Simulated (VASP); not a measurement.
# SiO2 (R-3) in VASP: single point with PBEsol

Aim: the single point of SiO2 with PBEsol.

All numbers are computed with VASP 6.6.1; they aren't measurements. Logs are shortened: lines on timing, memory, paths and dates and some standing lists are left out, and cuts for length are marked.

### 1 The cell of the first run

Symmetry: R-3, No. 148, trigonal system. The conventional cell has a = 12.561 Å, b = 12.561 Å, c = 7.164 Å, α = 90.00°, β = 90.00°, γ = 120.00°. Within 2.2 Å of Si (site symmetry 1) lie 4 O at 1.62 Å. Within 2.2 Å of O (site symmetry 1) lie 2 Si at 1.62 Å. O (site symmetry 1) has 2 Si at 1.62 Å within 2.2 Å.

### 2 Single point, PBEsol

INCAR

```
SYSTEM = SiO2
PREC = Accurate
ENCUT = 600
EDIFF = 1E-6
ISMEAR = 0
SIGMA = 0.02
LREAL = .False.
LASPH = .True.
NELM = 120
ALGO = Normal
ISIF = 2
LWAVE = .False.
LCHARG = .False.
GGA = PS
NBANDS = 63
ISYM = 0
GGA_COMPAT = .False.
```

KPOINTS

```
Automatic mesh
0
Gamma
  3 3 3
  0 0 0
```

POSCAR

```
SiO2
1.0
    6.2807022580      3.6261651394      2.3879252936
   -6.2807022580      3.6261651394      2.3879252936
    0.0000000000     -7.2523302787      2.3879252937
Si O
6 12
Direct
    0.2162390480      0.7323002042      0.9474042466
    0.7323002042      0.9474042466      0.2162390480
    0.7837609520      0.2676997958      0.0525957534
    0.2676997958      0.0525957534      0.7837609520
    0.9474042466      0.2162390480      0.7323002042
    0.0525957534      0.7837609520      0.2676997958
    0.5343138622      0.2167818950      0.9647668022
    0.8370561308      0.1592020802      0.1961922290
    0.0352331978      0.4656861378      0.7832181050
    0.4656861378      0.7832181050      0.0352331978
    0.8038077710      0.1629438692      0.8407979198
    0.8407979198      0.8038077710      0.1629438692
    0.1592020802      0.1961922290      0.8370561308
    0.1629438692      0.8407979198      0.8038077710
    0.1961922290      0.8370561308      0.1592020802
    0.7832181050      0.0352331978      0.4656861378
    0.2167818950      0.9647668022      0.5343138622
    0.9647668022      0.5343138622      0.2167818950
```

Potentials or basis: VASP PAW PBE potentials, release 64 (Si, O).

Launch:

```
$ cat potpaw_PBE.64/Si/POTCAR potpaw_PBE.64/O/POTCAR > POTCAR
$ mpirun -np 1 vasp_std > vasp.out
```

OUTCAR:

```text
SYSTEM = SiO2
   PREC = Accurate
   ENCUT = 600
   EDIFF = 1E-6
   ISMEAR = 0
   LREAL = .False.
   LASPH = .True.
   NELM = 120
   ISIF = 2
   GGA = PS
   ISYM = 0

 ion  position               nearest neighbor table
   1  0.216  0.732  0.947-   9 1.62  10 1.62  14 1.62  15 1.62   6 3.09   4 3.09   2 3.13   5 3.13

   2  0.732  0.947  0.216-  10 1.62  16 1.62  12 1.62   8 1.62   6 3.09   3 3.09   5 3.13   1 3.13

   3  0.784  0.268  0.053-  18 1.62   7 1.62   8 1.62  11 1.62   5 3.09   2 3.09   4 3.13   6 3.13

   4  0.268  0.053  0.784-   7 1.62  17 1.62  13 1.62  14 1.62   5 3.09   1 3.09   6 3.13   3 3.13

   5  0.947  0.216  0.732-  16 1.62   9 1.62  11 1.62  13 1.62   4 3.09   3 3.09   2 3.13   1 3.13

   6  0.053  0.784  0.268-  17 1.62  18 1.62  15 1.62  12 1.62   2 3.09   1 3.09   4 3.13   3 3.13

   7  0.534  0.217  0.965-   4 1.62   3 1.62
   8  0.837  0.159  0.196-   3 1.62   2 1.62
   9  0.035  0.466  0.783-   1 1.62   5 1.62
  10  0.466  0.783  0.035-   2 1.62   1 1.62
  11  0.804  0.163  0.841-   5 1.62   3 1.62
  12  0.841  0.804  0.163-   2 1.62   6 1.62
  13  0.159  0.196  0.837-   4 1.62   5 1.62
  14  0.163  0.841  0.804-   1 1.62   4 1.62
  15  0.196  0.837  0.159-   6 1.62   1 1.62
  16  0.783  0.035  0.466-   5 1.62   2 1.62
  17  0.217  0.965  0.534-   6 1.62   4 1.62
  18  0.965  0.534  0.217-   3 1.62   6 1.62

IMPORTANT INFORMATION: All symmetrisations will be switched off!
NOSYMM: (Re-)initialisation of all symmetry stuff for point group C_1.

----------------------------------------------------------------------------------------

                                     Primitive cell

  volume of cell :     326.3080

  direct lattice vectors                    reciprocal lattice vectors
     6.280702258  3.626165139  2.387925294     0.079608932  0.045962238  0.139591190
    -6.280702258  3.626165139  2.387925294    -0.079608932  0.045962238  0.139591190
     0.000000000 -7.252330279  2.387925294     0.000000000 -0.091924477  0.139591190

  length of vectors
     7.635344241  7.635344241  7.635344241     0.167140090  0.167140090  0.167140090

  position of ions in fractional coordinates (direct lattice)
     0.216239048  0.732300204  0.947404247
     0.732300204  0.947404247  0.216239048
     0.783760952  0.267699796  0.052595753
     0.267699796  0.052595753  0.783760952
     0.947404247  0.216239048  0.732300204
     0.052595753  0.783760952  0.267699796
[... 10 lines left out ...]
     0.216781895  0.964766802  0.534313862
     0.964766802  0.534313862  0.216781895

  ion indices of the primitive-cell ions
   primitive index   ion index
                 1           1
                 2           2
                 3           3
                 4           4
                 5           5
                 6           6
[... 10 lines left out ...]
                17          17
                18          18

----------------------------------------------------------------------------------------

 KPOINTS: Automatic mesh

Automatic generation of k-mesh.
 Grid dimensions read from file:
 generate k-points for:    3    3    3

 Generating k-lattice:

  Cartesian coordinates                     Fractional coordinates (reciprocal lattice)
     0.026536311  0.015320746  0.046530397     0.333333333  0.000000000  0.000000000
    -0.026536311  0.015320746  0.046530397     0.000000000  0.333333333  0.000000000
     0.000000000 -0.030641492  0.046530397     0.000000000  0.000000000  0.333333333

  Length of vectors
     0.055713363  0.055713363  0.055713363

  Shift w.r.t. Gamma in fractional coordinates (k-lattice)
     0.000000000  0.000000000  0.000000000

 Subroutine IBZKPT returns following result:
 ===========================================

 Found     14 irreducible k-points:

 Following reciprocal coordinates:
            Coordinates               Weight
  0.000000  0.000000  0.000000      1.000000
  0.333333  0.000000  0.000000      2.000000
  0.000000  0.333333  0.000000      2.000000
  0.000000  0.000000  0.333333      2.000000
  0.333333  0.333333  0.000000      2.000000
 -0.333333 -0.000000 -0.333333      2.000000
  0.000000  0.333333  0.333333      2.000000
 -0.333333  0.333333  0.000000      2.000000
  0.333333  0.000000 -0.333333      2.000000
 -0.000000 -0.333333  0.333333      2.000000
  0.333333  0.333333  0.333333      2.000000
 -0.333333  0.333333  0.333333      2.000000
  0.333333 -0.333333  0.333333      2.000000
  0.333333  0.333333 -0.333333      2.000000
   k-points           NKPTS =     14   k-points in BZ     NKDIM =     14   number of bands    NBANDS=     63
   number of dos      NEDOS =    301   number of ions     NIONS =     18
   total plane-waves  NPLWV = 262144
   dimension x,y,z NGX =    64 NGY =   64 NGZ =   64
   dimension x,y,z NGXF=   128 NGYF=  128 NGZF=  128
   ions per type =               6  12
   NGX,Y,Z   is equivalent  to a cutoff of  13.93, 13.93, 13.93 a.u.
   NGXF,Y,Z  is equivalent  to a cutoff of  27.87, 27.87, 27.87 a.u.
 SYSTEM =  SiO2
   PREC   = accura    normal or accurate (medium, high low for compatibility)
   ISTART =      0    job   : 0-new  1-cont  2-samecut
   ICHARG =      2    charge: 1-file 2-atom 10-const
   ISPIN  =      1    spin polarized calculation?
   LNONCOLLINEAR =      F non collinear calculations
   LSORBIT =      F    spin-orbit coupling
   LASPH  =      T    aspherical Exc in radial PAW
   ENCUT  =  600.0 eV  44.10 Ry    6.64 a.u.  15.25 15.25 15.25*2*pi/ulx,y,z
   NELM   =    120;   NELMIN=  2; NELMDL= -5     # of ELM steps
   EDIFF  = 0.1E-05   stopping-criterion for ELM
   LREAL  =      F    real-space projection
   EDIFFG = 0.1E-04   stopping-criterion for IOM
   NSW    =      0    number of steps for IOM
   IBRION =     -1    ionic relax: 0-MD 1-quasi-New 2-CG
   NFREE  =      0    steps in history (QN), initial steepest desc. (CG)
   ISIF   =      2    stress and relaxation
   ISYM   =      0    0-nonsym 1-usesym 2-fastsym
   POTIM  = 0.5000    time-step for ionic-motion
   TEBEG  =    0.0;   TEEND  =   0.0 temperature during run
   PSTRESS=    0.0 pullay stress
   NELECT =      96.0000    total number of electrons
   NUPDOWN=      -1.0000    fix difference up-down
   EMIN   =  10.00;   EMAX   =-10.00  energy-range for DOS
   EFERMI =   0.00;   METHOD = LEGACY
   ISMEAR =     0;   SIGMA  =   0.02  broadening in eV -4-tet -1-fermi 0-gaus
   EFERMI_NEDOS =   21; number of points for ismear=-14 and -15
   IALGO  =     38    algorithm
   IMIX   =      4    mixing-type and parameters
     AMIX     =   0.40;   BMIX     =  1.00
     AMIX_MAG =   1.60;   BMIX_MAG =  1.00
  volume/ion in A,a.u.               =      18.13       122.34
  Fermi-wavevector in a.u.,A,eV,Ry     =   1.088820  2.057571 16.130093  1.185528
  Thomas-Fermi vector in A             =   2.225010
   LORBIT       =      0    0 simple, 1 ext, 2 COOP (PROOUT), +10 PAW based schemes
   GGA     = PS    functional components
   LHFCALC =     F    Hartree Fock is set to
   AEXX    =    0.0000 exact exchange contribution
   IVDW    =     0    specifies the selected vdW correction
   LEPSILON=     F    determine dielectric tensor
   LRPA    =     F    only Hartree local field effects (RPA)
 non-spin polarized calculation
 Gauss-broadening in eV      SIGMA  =   0.02
  energy-cutoff  :      600.00
  volume of cell :      326.31
 maximum number of plane-waves:     10915
 NGX is ok and might be reduce to    64
   NGX = 31   NGY = 31   NGZ = 31

 number of electron      95.9999992 magnetization

 Free energy of the ion-electron system (eV)
  ---------------------------------------------------
  ext. energy  EPLUGINS =         0.00000000
  ---------------------------------------------------
  free energy    TOTEN  =      -148.01788955 eV

  energy without entropy =     -148.01788955  energy(sigma->0) =     -148.01788955

 E-fermi :  -1.4733     XC(G=0):  -7.1520

 val. band max:       -1.6526269788   @ k =   0.3333   0.3333  -0.3333
 cond. band min:       4.0854421852   @ k =   0.0000   0.0000   0.0000
 fundamental gap:      5.7380691640
 Fermi energy:        -1.4733123810

 k-point     1 :       0.0000    0.0000    0.0000
  band No.  band energies     occupation
      1     -20.8874      2.00000
      2     -19.9616      2.00000
      3     -19.9457      2.00000
      4     -19.9457      2.00000
      5     -19.5083      2.00000
      6     -19.5083      2.00000
[... 52 lines left out ...]
     59       8.4271      0.00000
     60       8.4271      0.00000

 k-point     2 :       0.3333    0.0000    0.0000
  band No.  band energies     occupation
      1     -20.7470      2.00000
      2     -20.3058      2.00000
      3     -19.9866      2.00000
      4     -19.9588      2.00000
      5     -19.4505      2.00000
      6     -19.2530      2.00000
[... 52 lines left out ...]
     59       8.2933      0.00000
     60       8.3071      0.00000

 k-point     3 :       0.0000    0.3333    0.0000
  band No.  band energies     occupation
      1     -20.7470      2.00000
      2     -20.3058      2.00000
      3     -19.9866      2.00000
      4     -19.9588      2.00000
      5     -19.4505      2.00000
      6     -19.2530      2.00000
[... 629 lines left out ...]
      6     -18.9300      2.00000
[... 52 lines left out ...]
     59       8.1181      0.00000
     60       8.4685      0.00000

 k-point    14 :       0.3333    0.3333   -0.3333
  band No.  band energies     occupation
      1     -20.6271      2.00000
      2     -20.3920      2.00000
      3     -19.9664      2.00000
      4     -19.9590      2.00000
      5     -19.7995      2.00000
      6     -18.9300      2.00000
[... 52 lines left out ...]
     59       8.1181      0.00000
     60       8.4685      0.00000
 [bands above 60 left out]

------------------------ aborting loop because EDIFF is reached ----------------------------------------

  FORCE on cell =-STRESS in cart. coord.  units (eV):
  Direction    XX          YY          ZZ          XY          YZ          ZX
  --------------------------------------------------------------------------------------
  -------------------------------------------------------------------------------------
  Total        0.5405197      0.5404878      0.4616491      0.0000091      0.0000240      0.0000308
  in kB        2.6539597      2.6538034      2.2667041      0.0000448      0.0001178      0.0001510
  external PRESSURE =       2.5248224 kB  Pullay stress =       0.0000000 kB

 VOLUME and BASIS-vectors are now :
 -----------------------------------------------------------------------------
  energy-cutoff  :      600.00
  volume of cell :      326.31
      direct lattice vectors                 reciprocal lattice vectors
     6.280702258  3.626165139  2.387925294     0.079608932  0.045962238  0.139591190
    -6.280702258  3.626165139  2.387925294    -0.079608932  0.045962238  0.139591190
     0.000000000 -7.252330279  2.387925294     0.000000000 -0.091924477  0.139591190

 POSITION                                       TOTAL-FORCE (eV/Angst)
 -----------------------------------------------------------------------------------
     -3.24123     -3.43133      4.52737        -0.001700      0.015533     -0.019992
     -1.35100      4.52265      4.52737         0.014306     -0.006295     -0.019990
      3.24123      3.43133      2.63640         0.001698     -0.015534      0.019994
      1.35100     -4.52265      2.63640        -0.014301      0.006295      0.019989
      4.59223     -1.09132      4.52737        -0.012606     -0.009240     -0.019992
     -4.59223      1.09132      2.63640         0.012601      0.009234      0.019993
[... 10 lines left out ...]
     -4.69787      0.40947      4.09735        -0.004122      0.001054      0.011234
      2.70355      3.86374      4.09735         0.002974      0.003044      0.011238
 -----------------------------------------------------------------------------------
    total drift:                                0.000012      0.000014     -0.000019

  FREE ENERGIE OF THE ION-ELECTRON SYSTEM (eV)
  ---------------------------------------------------
  free  energy   TOTEN  =      -148.0178895521 eV

  energy  without entropy=     -148.0178895521  energy(sigma->0) =     -148.01788955
```

It took 18 min on 1 thread of Oxide Virtual Turin-like, shared host; peak memory 0.65 GiB.

Results:

- Free energy: -148.0179 eV
- Pressure: 0.3 GPa
- Largest force: 0.025 eV/Å
- Band gap on the k mesh: 5.74 eV (least direct gap 5.82 eV)

Forces on the atoms (eV/Å):
```
Si  -0.002  0.016 -0.020
Si   0.014 -0.006 -0.020
Si   0.002 -0.016  0.020
Si  -0.014  0.006  0.020
Si  -0.013 -0.009 -0.020
Si   0.013  0.009  0.020
O    0.001 -0.004  0.011
O    0.007 -0.004  0.012
O   -0.003 -0.003 -0.011
O   -0.001  0.004 -0.011
O    0.000 -0.008 -0.012
O    0.007  0.004 -0.012
O   -0.007 -0.004  0.012
O   -0.007  0.004 -0.012
O    0.000  0.008  0.012
O    0.004 -0.001 -0.011
O   -0.004  0.001  0.011
O    0.003  0.003  0.011
```

Caveat: the PAW data sets were made with another functional, which shifts forces and pressure a little. A k mesh can miss the band edges.
